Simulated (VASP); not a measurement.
Write the native input for VASP 6.6.1 that does the following.

```
Task                                : relaxation of the atoms
Functional                          : PBE
Potentials or basis                 : VASP PAW PBE potentials, release 64 (Ti_sv, S)
Cutoff                              : 450 eV
k mesh                              : 9 × 9 × 1
Occupations                         : gaussian, width 0.1 eV
Spin                                : no spin polarisation
Dipole correction                   : yes
Atoms held fixed (from 0)           : [0, 1, 2]
Further INCAR settings              : ALGO = Normal; EDIFF = 1e-07; NELMDL = -8; IBRION = 2; EDIFFG = -0.025; NSW = 36
Atoms held along some axes (from 0) : atom 3 along a and b
```

The structure of Ti3S lies in POSCAR:

```
Ti3S
1.0
    2.9075446938      0.0000000000      0.0000000000
    0.0000000000      2.9075446938      0.0000000000
    0.0000000000      0.0000000000     19.3059826608
Ti S
3 1
Selective dynamics
Direct
    0.5000000000      0.5000000000      0.2071896609  F F F
    0.0000000000      0.0000000000      0.3057583584  F F F
    0.5000000000      0.5000000000      0.4043297250  F F F
    1.0000000000      1.0000000000      0.4656701548  F F T
```

One way to write it, as run:

INCAR

```
ALGO = Normal
DIPOL = 0.5 0.5 0.346
EDIFF = 1E-7
EDIFFG = -0.025
ENCUT = 450
GGA = PE
GGA_COMPAT = False
IBRION = 2
IDIPOL = 3
ISIF = 2
ISMEAR = 0
LASPH = True
LCHARG = False
LDIPOL = True
LREAL = False
LWAVE = False
NELM = 120
NELMDL = -8
NELMIN = 4
NSW = 36
PREC = Accurate
SIGMA = 0.1
```

KPOINTS

```
k-points
0
Gamma
  9 9 1
```

Potentials or basis: VASP PAW PBE potentials, release 64 (Ti_sv, S).

Run with:

```sh
$ cat potpaw_PBE.64/Ti_sv/POTCAR potpaw_PBE.64/S/POTCAR > POTCAR
$ mpirun -np 1 vasp_std > vasp.out
```

Results of the run:

```yaml
Energy_gained_by_relaxing: 0.6 meV/atom
Ionic_steps: 3
Band_gap_on_the_k_mesh: zero (bands 21 and 22 overlap by 0.18 eV)
```

Run time: 5.8 min on 1 thread of Intel Xeon 8259CL, on a shared host, peak memory 0.25 GiB.
